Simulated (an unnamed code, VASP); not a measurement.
# One calculation of YN, two programs

```
Y N
1.0
     0.00000    2.64799    2.64799
     2.64799    0.00000    2.64799
     2.64799    2.64799    0.00000
Y N
1 1
Direct
  0.00000 0.00000 0.00000
  0.75000 0.75000 0.75000
```

Alike in both runs: task single point; functional PBE; k mesh 10 × 10 × 10; occupations gaussian, width 0.05 eV; no spin polarisation.

|  | VASP | unnamed code |
| --- | --- | --- |
| version | VASP 6.6.1 | unnamed code |
| potentials or method | VASP PAW PBE potentials, release 64 (Y_sv, N), cutoff 600 eV | scalar-relativistic, plane waves, PAW |
| valence electrons in the cell | 16 | 16 |

```csv
,VASP,unnamed code,unnamed code less VASP
gap on the k mesh at the Fermi level (eV),2.02,2.04,+0.014
least direct gap on the mesh (eV),2.21,2.22,+0.003
pressure (GPa),-1.3,-1.1,+0.23
```
